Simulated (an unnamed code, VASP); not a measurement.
Ta2N: VASP beside the unnamed code

INCAR

```
SYSTEM = Ta2N
PREC = Accurate
ENCUT = 520
EDIFF = 1E-6
ISMEAR = 0
SIGMA = 0.15
LREAL = .FALSE.
LASPH = .TRUE.
NELM = 80
ALGO = Normal
ISIF = 2
LWAVE = .FALSE.
LCHARG = .FALSE.
NBANDS = 20
```

File KPOINTS:

```
regular mesh
0
G
  15 15 8
  0 0 0
```

POSCAR

```
Ta2N
1.0
    3.0618406011     -0.2143288420      0.0000000000
   -1.7165345226      2.7587961639      0.0000000000
    0.0000000000      0.0000000000      4.6756217847
Ta N
2 1
Direct
    0.6666666667      0.3333333333      0.7466885012
    0.3333333333      0.6666666667      0.2533114988
    0.0000000000      0.0000000000      0.0000000000
```

Input for the unnamed code:

```yaml
crystal:
  lattice:
    - [3.0618406011, -0.214328842, 0.0]
    - [-1.7165345226, 2.7587961639, 0.0]
    - [0.0, 0.0, 4.6756217847]
  atoms:
    - { symbol: Ta, position: [0.6666666667, 0.3333333333, 0.7466885012] }
    - { symbol: Ta, position: [0.3333333333, 0.6666666667, 0.2533114988] }
    - { symbol: "N", position: [0.0, 0.0, 0.0] }
basis:
  ecutwfc: 520.0
kpoints:
  mp_grid: { grid: [15, 15, 8] }
hamiltonian:
  xc: lda
  pseudopotentials: { kind: paw, paw: { folder: soft_1 } }
scf:
  occupations: { method: gaussian, width: 0.15 }
output:
  forces: true
  stress: true
  eigenvalues: true
```

Change from the starting cell: engineering shear strain xy -0.1400, normal strain along z -0.0233.

Alike in both runs: task single point; functional LDA; k mesh 15 × 15 × 8; occupations gaussian, width 0.15 eV; no spin polarisation.

```csv
,VASP,unnamed code
version,VASP 6.6.1,unnamed code
potentials or method,"VASP PAW LDA potentials, release 64 (Ta_pv, N)","scalar-relativistic, plane waves, PAW"
plane-wave cutoff (eV),520,520
valence electrons in the cell,27,31
```

```csv
,VASP,unnamed code,unnamed code less VASP
gap on the k mesh at the Fermi level (eV),none,none,-
pressure (GPa),15.3,13.5,-1.77
"traceless stress, the component that is largest in VASP (GPa)",24.34,24.11,-0.235
rms of the force components (eV/Å),0.275,0.248,-0.0272
```

The unnamed code warns that its potentials were made for another functional, while VASP's fit it. LDA's correlation is that of Perdew and Zunger in VASP and of Perdew and Wang (1992) in the unnamed code. Atom by atom the forces differ by 0.028 eV/Å (rms over components). A gap of «none» marks a metal or a gap that the smearing closes. VASP's potentials hold 27 valence electrons a cell and the unnamed code's 31, so a difference there can come from the potentials and not from the codes.

Neither program's run includes spin-orbit coupling.

How long it took:

|  | VASP | unnamed code |
| --- | --- | --- |
| wall time | not given | 38 s |
| run on | 1 core | 2 threads |
| processor | Intel Xeon 6975P-C (Granite Rapids) | Arm Neoverse N1 |
| launch command | `mpirun -np 1 vasp_std > vasp.out` | `dft run input.yaml --threads 2 --pin off --max-ram 4096MiB --backend cpu --events-out ev --progress --plain --runs-dir out` |

Each run was timed once on a host shared with other jobs, which can slow it. A time includes anything else that the run computed. The unnamed code was a development build.
